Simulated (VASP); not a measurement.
Write the native input for VASP 6.6.1 that does the following.

```yaml
Task: single point
Functional: LDA
Potentials_or_basis: VASP PAW LDA potentials, release 64 (Fe)
Cutoff: 520 eV
k_mesh: 13 × 13 × 13
Occupations: fermi-dirac, width 0.1 eV
Spin: no spin polarisation
Dipole_correction: no
Further_INCAR_settings: ALGO = Normal; EDIFF = 1e-06; NBANDS = 15
```

The structure of Fe lies in POSCAR:

```
Fe
1.0
    0.0000000000      2.4696419147      2.4696419147
    2.4696419147      0.0000000000      2.4696419147
    2.4696419147      2.4696419147      0.0000000000
Fe
2
Direct
    0.1250000000      0.1250000000      0.1250000000
    0.8750000000      0.8750000000      0.8750000000
```

This cell differs from its parent crystal: volume scaled by 1.12.

These files were run (other wordings do the same):

INCAR

```
SYSTEM = Fe
ALGO     = Normal         ! electronic algorithm
EDIFF    = 1E-6           ! SCF threshold, eV
ENCUT    = 520            ! plane-wave cutoff, eV
ISIF     = 2              ! what is computed and relaxed
ISMEAR   = -1             ! smearing method
LASPH    = .TRUE.         ! aspherical terms in the spheres
LCHARG   = .FALSE.        ! write CHGCAR
LREAL    = .FALSE.        ! projectors in reciprocal space
LWAVE    = .FALSE.        ! write WAVECAR
NBANDS   = 15             ! bands
NELM     = 100            ! most SCF steps
PREC     = Accurate       ! precision mode
SIGMA    = 0.1            ! smearing width, eV
```

KPOINTS

```
k-points
0
G
  13 13 13
  0 0 0
```

Potentials or basis: VASP PAW LDA potentials, release 64 (Fe).

Run with:

```sh
$ cat potpaw_LDA.64/Fe/POTCAR > POTCAR
$ mpirun -np 1 vasp_std > vasp.out
```

Results of the run:

```yaml
Pressure: -17.6 GPa
Band_gap_on_the_k_mesh: zero (band 8 reaches 3.39 eV, above the bottom of band 9 at 2.63 eV)
```

Caveat: the run has no spin polarisation.

It took 15 s on 1 thread of Intel(R) Xeon(R) 6975P-C (Granite Rapids), on a shared host, peak memory 0.16 GiB.
